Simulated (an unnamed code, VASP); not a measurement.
## SbPt in VASP and in the unnamed code

```xyz
2
Lattice="0.0000 2.8185 2.8185 2.8185 0.0000 2.8185 2.8185 2.8185 0.0000" Properties=species:S:1:pos:R:3 pbc="T T T"
Pt    0.0000    0.0000    0.0000
Sb    2.8185    2.8185    2.8185
```

Alike in both runs: task relaxation of cell and atoms; functional RPBE; k mesh 6 × 6 × 6; occupations methfessel-paxton of order 1, width 0.0709 eV; no spin polarisation.

|  | VASP | unnamed code |
| --- | --- | --- |
| version | VASP 6.6.1 | unnamed code |
| potentials or method | VASP PAW PBE potentials, release 64 (Pt, Sb), cutoff 500 eV | PAW plane waves |
| valence electrons in the cell | 15 | 33 |

VASP gave:

| Quantity | Value |
| --- | --- |
| gap on the k mesh at the Fermi level, each at its own relaxed structure (eV) | none |
| relaxed volume (Å³/atom) | 21.68 |
| relaxed length of the cell vector where the two differ most (Å) | 3.943 |

**Question.** Estimate the unnamed code's values.

**Answer.** gap on the k mesh at the Fermi level, each at its own relaxed structure (eV): none; relaxed volume (Å³/atom): 21.75; relaxed length of the cell vector where the two differ most (Å): 3.947.

VASP's potentials were made for PBE, not for RPBE. A gap of «none» marks a metal or a gap that the smearing closes. VASP's potentials hold 15 valence electrons a cell and the unnamed code's 33, so a difference there can come from the potentials and not from the codes.

Neither program's run includes spin-orbit coupling.

Time and hardware:

|  | VASP | unnamed code |
| --- | --- | --- |
| wall time | not given | 4.9 s |
| run on | 1 core | 1 thread |
| processor | Intel Xeon Platinum 8259CL (Skylake/Cascade Lake) | Arm Neoverse V2 |
| launch command | `mpirun -np 1 vasp_std > vasp.out` | `dft run input.yaml --threads 1 --pin off --max-ram 2560MiB --backend cpu --events-out ev --progress --plain --runs-dir out` |

Each run was timed once on a shared host, so it is rough. The unnamed code's time covers its whole relaxation, of 5 steps. The unnamed code was a development build. These times show the scale of the cost.
